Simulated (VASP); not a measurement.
# Ti3AlB3 (I4mm) in VASP: single point with PBE

Aim: the single point of Ti3AlB3 with PBE.

Program: VASP 6.6.1. These are calculated values, not measurements. Logs are shortened: lines on timing, memory, paths and dates and some standing lists are left out, and cuts for length are marked.

### Step 1. The cell of the first run

It takes space group I4mm (No. 107, tetragonal). The conventional cell has a = 4.466 Å, b = 4.466 Å, c = 8.990 Å, α = 90.00°, β = 90.00°, γ = 90.00°. Ti (site symmetry 4mm) has 5 B at 2.12 to 2.23 Å within 2.8 Å. Ti (site symmetry 2mm) has 4 B at 2.23 to 2.26 Å and 4 Al at 3.07 to 3.27 Å and 8 Ti at 3.15 to 3.19 Å within 3.3 Å. Al (site symmetry 4mm) has 5 B at 2.20 to 2.24 Å within 2.9 Å. Within 3.3 Å of B (site symmetry 2mm) lie 4 Ti at 2.23 to 2.26 Å and 2 Al at 2.24 Å and 8 B at 3.11 to 3.23 Å. B (site symmetry 4mm) has 5 Ti at 2.12 to 2.24 Å and 1 Al at 2.20 Å within 2.8 Å.

The cell was generated, and may not be a known phase.

### Step 2. Single point, PBE

INCAR reads:

```
SYSTEM = Ti3AlB3
  ALGO = Normal
  EDIFF = 1E-6
  ENCUT = 500
  GGA = PE
  GGA_COMPAT = .False.
  ISIF = 2
  ISMEAR = 0
  LASPH = .True.
  LCHARG = .False.
  LREAL = .False.
  LWAVE = .False.
  NBANDS = 33
  NELM = 120
  PREC = Accurate
  SIGMA = 0.2
```

KPOINTS reads:

```
k-points
0
Gamma
  5 5 5
  0 0 0
```

POSCAR reads:

```
Ti3AlB3
1.0
   -2.2331302249      2.2331302249      4.4950705078
    2.2331302249     -2.2331302249      4.4950705078
    2.2331302249      2.2331302249     -4.4950705078
Ti Al B
3 1 3
Direct
    0.0583304163      0.0583304163      0.0000000000
    0.8113833739      0.3113833739      0.5000000000
    0.3113833739      0.8113833739      0.5000000000
    0.5774193190      0.5774193190      0.0000000000
    0.0632081614      0.5632081614      0.5000000000
    0.5632081614      0.0632081614      0.5000000000
    0.8225916940      0.8225916940      0.0000000000
```

Potentials or basis: VASP PAW PBE potentials, release 64 (Ti_sv, Al, B).

On the command line:

```
cat potpaw_PBE.64/Ti_sv/POTCAR potpaw_PBE.64/Al/POTCAR potpaw_PBE.64/B/POTCAR > POTCAR
mpirun -np 1 vasp_std > vasp.out
```

OUTCAR:

```text
SYSTEM = Ti3AlB3
   EDIFF = 1E-6
   ENCUT = 500
   GGA = PE
   ISIF = 2
   ISMEAR = 0
   LASPH = .True.
   LREAL = .False.
   NELM = 120
   PREC = Accurate

 ion  position               nearest neighbor table
   1  0.058  0.058  0.000-   7 2.12   5 2.23   6 2.23   5 2.23   6 2.23
   2  0.811  0.311  0.500-   6 2.23   7 2.24   7 2.24   5 2.26   4 3.07   4 3.07
   3  0.311  0.811  0.500-   5 2.23   7 2.24   7 2.24   6 2.26   4 3.07   4 3.07
   4  0.577  0.577  0.000-   7 2.20   6 2.24   5 2.24   6 2.24   5 2.24   2 3.07   3 3.07   2 3.07
                             3 3.07
   5  0.063  0.563  0.500-   3 2.23   1 2.23   1 2.23   4 2.24   4 2.24   2 2.26
   6  0.563  0.063  0.500-   2 2.23   1 2.23   1 2.23   4 2.24   4 2.24   3 2.26
   7  0.823  0.823  0.000-   1 2.12   4 2.20   3 2.24   2 2.24   2 2.24   3 2.24

  LATTYP: Found a body centered tetragonal cell.
 ALAT       =     4.4662604498
 C/A-ratio  =     2.0129011993

  Lattice vectors:

 A1 = (  -2.2331302249,   2.2331302249,   4.4950705078)
 A2 = (   2.2331302249,  -2.2331302249,   4.4950705078)
 A3 = (   2.2331302249,   2.2331302249,  -4.4950705078)

Analysis of symmetry for initial positions (statically):
=====================================================================
 Subroutine PRICEL returns:
 Original cell was already a primitive cell.

 Routine SETGRP: Setting up the symmetry group for a
 body centered tetragonal supercell.

 Subroutine GETGRP returns: Found  8 space group operations
 (whereof  8 operations were pure point group operations)
 out of a pool of 16 trial point group operations.

The static configuration has the point symmetry C_4v.

Analysis of symmetry for dynamics (positions and initial velocities):
=====================================================================
 Subroutine PRICEL returns:
 Original cell was already a primitive cell.

 Routine SETGRP: Setting up the symmetry group for a
 body centered tetragonal supercell.

 Subroutine GETGRP returns: Found  8 space group operations
 (whereof  8 operations were pure point group operations)
 out of a pool of 16 trial point group operations.

The dynamic configuration has the point symmetry C_4v.

 Subroutine INISYM returns: Found  8 space group operations
 (whereof  8 operations are pure point group operations),
 and found     1 'primitive' translations

----------------------------------------------------------------------------------------

                                     Primitive cell

  volume of cell :      89.6653

  direct lattice vectors                    reciprocal lattice vectors
    -2.233130225  2.233130225  4.495070508     0.000000000  0.223900959  0.111232960
     2.233130225 -2.233130225  4.495070508     0.223900959  0.000000000  0.111232960
     2.233130225  2.233130225 -4.495070508     0.223900959  0.223900959  0.000000000

  length of vectors
     5.493578076  5.493578076  5.493578076     0.250008822  0.250008822  0.316643774

  position of ions in fractional coordinates (direct lattice)
     0.058330416  0.058330416  0.000000000
     0.811383374  0.311383374  0.500000000
     0.311383374  0.811383374  0.500000000
     0.577419319  0.577419319  0.000000000
     0.063208161  0.563208161  0.500000000
     0.563208161  0.063208161  0.500000000
     0.822591694  0.822591694  0.000000000

  ion indices of the primitive-cell ions
   primitive index   ion index
                 1           1
                 2           2
                 3           3
                 4           4
                 5           5
                 6           6
                 7           7

----------------------------------------------------------------------------------------

 KPOINTS: k-points

Automatic generation of k-mesh.
 Grid dimensions read from file:
 generate k-points for:    5    5    5

 Generating k-lattice:

  Cartesian coordinates                     Fractional coordinates (reciprocal lattice)
     0.000000000  0.044780192  0.022246592     0.200000000 -0.000000000  0.000000000
     0.044780192  0.000000000  0.022246592    -0.000000000  0.200000000  0.000000000
     0.044780192  0.044780192  0.000000000     0.000000000  0.000000000  0.200000000

  Length of vectors
     0.050001764  0.050001764  0.063328755

  Shift w.r.t. Gamma in fractional coordinates (k-lattice)
     0.000000000  0.000000000  0.000000000

 Subroutine IBZKPT returns following result:
 ===========================================

 Found     18 irreducible k-points:

 Following reciprocal coordinates:
            Coordinates               Weight
  0.000000  0.000000  0.000000      1.000000
  0.200000  0.000000 -0.000000      8.000000
  0.400000  0.000000  0.000000      8.000000
  0.200000  0.200000 -0.000000      8.000000
  0.400000  0.200000 -0.000000     16.000000
 -0.400000  0.200000  0.000000     16.000000
[... 10 lines left out ...]
 -0.400000  0.400000  0.400000      4.000000
 -0.400000 -0.400000  0.400000      2.000000
   k-points           NKPTS =     18   k-points in BZ     NKDIM =     18   number of bands    NBANDS=     33
   number of dos      NEDOS =    301   number of ions     NIONS =      7
   total plane-waves  NPLWV =  64000
   dimension x,y,z NGX =    40 NGY =   40 NGZ =   40
   dimension x,y,z NGXF=    80 NGYF=   80 NGZF=   80
   ions per type =               3   1   3
   NGX,Y,Z   is equivalent  to a cutoff of  12.10, 12.10, 12.10 a.u.
   NGXF,Y,Z  is equivalent  to a cutoff of  24.21, 24.21, 24.21 a.u.
 SYSTEM =  Ti3AlB3
   PREC   = accura    normal or accurate (medium, high low for compatibility)
   ISTART =      0    job   : 0-new  1-cont  2-samecut
   ICHARG =      2    charge: 1-file 2-atom 10-const
   ISPIN  =      1    spin polarized calculation?
   LNONCOLLINEAR =      F non collinear calculations
   LSORBIT =      F    spin-orbit coupling
   LASPH  =      T    aspherical Exc in radial PAW
   ENCUT  =  500.0 eV  36.75 Ry    6.06 a.u.  10.02 10.02 10.02*2*pi/ulx,y,z
   NELM   =    120;   NELMIN=  2; NELMDL= -5     # of ELM steps
   EDIFF  = 0.1E-05   stopping-criterion for ELM
   LREAL  =      F    real-space projection
   EDIFFG = 0.1E-04   stopping-criterion for IOM
   NSW    =      0    number of steps for IOM
   IBRION =     -1    ionic relax: 0-MD 1-quasi-New 2-CG
   NFREE  =      0    steps in history (QN), initial steepest desc. (CG)
   ISIF   =      2    stress and relaxation
   ISYM   =      2    0-nonsym 1-usesym 2-fastsym
   POTIM  = 0.5000    time-step for ionic-motion
   TEBEG  =    0.0;   TEEND  =   0.0 temperature during run
   PSTRESS=    0.0 pullay stress
   NELECT =      48.0000    total number of electrons
   NUPDOWN=      -1.0000    fix difference up-down
   EMIN   =  10.00;   EMAX   =-10.00  energy-range for DOS
   EFERMI =   0.00;   METHOD = LEGACY
   ISMEAR =     0;   SIGMA  =   0.20  broadening in eV -4-tet -1-fermi 0-gaus
   EFERMI_NEDOS =   21; number of points for ismear=-14 and -15
   IALGO  =     38    algorithm
   IMIX   =      4    mixing-type and parameters
     AMIX     =   0.40;   BMIX     =  1.00
     AMIX_MAG =   1.60;   BMIX_MAG =  1.00
  volume/ion in A,a.u.               =      12.81        86.44
  Fermi-wavevector in a.u.,A,eV,Ry     =   1.329272  2.511959 24.040989  1.766963
  Thomas-Fermi vector in A             =   2.458446
   LORBIT       =      0    0 simple, 1 ext, 2 COOP (PROOUT), +10 PAW based schemes
   GGA     = PE    functional components
   LHFCALC =     F    Hartree Fock is set to
   AEXX    =    0.0000 exact exchange contribution
   IVDW    =     0    specifies the selected vdW correction
   LEPSILON=     F    determine dielectric tensor
   LRPA    =     F    only Hartree local field effects (RPA)
 non-spin polarized calculation
 Gauss-broadening in eV      SIGMA  =   0.20
  energy-cutoff  :      500.00
  volume of cell :       89.67
 maximum number of plane-waves:      2297
   NGX = 19   NGY = 19   NGZ = 19

 number of electron      47.9999998 magnetization

 Free energy of the ion-electron system (eV)
  ---------------------------------------------------
  ext. energy  EPLUGINS =         0.00000000
  ---------------------------------------------------
  free energy    TOTEN  =       -47.79769690 eV

  energy without entropy =      -47.71207816  energy(sigma->0) =      -47.75488753

 E-fermi :   7.3531     XC(G=0): -11.3448

 val. band max:        7.3515637982   @ k =  -0.4000   0.4000   0.4000
 cond. band min:       7.3716216126   @ k =   0.2000   0.0000  -0.0000
 fundamental gap:      0.0200578144
 Fermi energy:         7.3530757319

 k-point     1 :       0.0000    0.0000    0.0000
  band No.  band energies     occupation
      1     -49.3162      2.00000
      2     -49.2849      2.00000
      3     -48.7729      2.00000
      4     -25.7312      2.00000
      5     -25.7312      2.00000
      6     -25.5145      2.00000
[... 25 lines left out ...]
     32      10.2943      0.00000
     33      10.2943      0.00000

 k-point     2 :       0.2000    0.0000   -0.0000
  band No.  band energies     occupation
      1     -49.3131      2.00000
      2     -49.2878      2.00000
      3     -48.7732      2.00000
      4     -25.7256      2.00000
      5     -25.7236      2.00000
      6     -25.5091      2.00000
[... 25 lines left out ...]
     32      10.2125      0.00000
     33      10.2349      0.00000
[... 538 lines left out ...]
     32      10.1102      0.00000
     33      10.5230      0.00000

 k-point    18 :      -0.4000   -0.4000    0.4000
  band No.  band energies     occupation
      1     -49.3156      2.00000
      2     -49.2849      2.00000
      3     -48.7738      2.00000
      4     -25.7357      2.00000
      5     -25.7357      2.00000
      6     -25.4950      2.00000
[... 25 lines left out ...]
     32      10.3552      0.00000
     33      10.5578      0.00000

------------------------ aborting loop because EDIFF is reached ----------------------------------------

  FORCE on cell =-STRESS in cart. coord.  units (eV):
  Direction    XX          YY          ZZ          XY          YZ          ZX
  --------------------------------------------------------------------------------------
  -------------------------------------------------------------------------------------
  Total       -0.0054287     -0.0054287      0.2729775      0.0000000      0.0000000      0.0000000
  in kB       -0.0970020     -0.0970020      4.8776749      0.0000000      0.0000000      0.0000000
  external PRESSURE =       1.5612236 kB  Pullay stress =       0.0000000 kB

 VOLUME and BASIS-vectors are now :
 -----------------------------------------------------------------------------
  energy-cutoff  :      500.00
  volume of cell :       89.67
      direct lattice vectors                 reciprocal lattice vectors
    -2.233130225  2.233130225  4.495070508     0.000000000  0.223900959  0.111232960
     2.233130225 -2.233130225  4.495070508     0.223900959  0.000000000  0.111232960
     2.233130225  2.233130225 -4.495070508     0.223900959  0.223900959  0.000000000

 POSITION                                       TOTAL-FORCE (eV/Angst)
 -----------------------------------------------------------------------------------
      0.00000      0.00000      0.52440        -0.000000     -0.000000     -0.003487
      0.00000      2.23313      2.79938         0.000000     -0.000000      0.034258
      2.23313      0.00000      2.79938        -0.000000      0.000000      0.034258
      0.00000      0.00000      5.19108        -0.000000     -0.000000     -0.000112
      2.23313      0.00000      0.56825        -0.000000     -0.000000     -0.027927
      0.00000      2.23313      0.56825         0.000000      0.000000     -0.027927
      0.00000      0.00000      7.39522        -0.000000     -0.000000     -0.009063
 -----------------------------------------------------------------------------------
    total drift:                                0.000000      0.000000     -0.000092

  FREE ENERGIE OF THE ION-ELECTRON SYSTEM (eV)
  ---------------------------------------------------
  free  energy   TOTEN  =       -47.7976969014 eV

  energy  without entropy=      -47.7120781637  energy(sigma->0) =      -47.75488753
```

Wall time 76 s (1 thread of Intel Xeon 8481C, shared host); peak memory 0.26 GiB.

Results:

```
Free energy            : -47.7977 eV
Pressure               : 0.2 GPa
Largest force          : 0.034 eV/Å
Band gap on the k mesh : zero (bands 24 and 25 overlap by 0.61 eV)
```

Forces on the atoms (eV/Å):
```
Ti   0.000  0.000 -0.003
Ti   0.000  0.000  0.034
Ti   0.000  0.000  0.034
Al   0.000  0.000  0.000
B    0.000  0.000 -0.028
B    0.000  0.000 -0.028
B    0.000  0.000 -0.009
```

Levels at points of the mesh, in eV from the Fermi level:
```tsv
k point	band 20	band 21	band 22	band 23	band 24	band 25	band 26	band 27	band 28	band 29
(0.00, 0.00, 0.00)	-1.52	-1.09	-1.09	-0.79	-0.02	1.29	1.29	1.55	1.78	1.78
```

The gap in the log of VASP goes by the Fermi energy; the results here count the filled bands.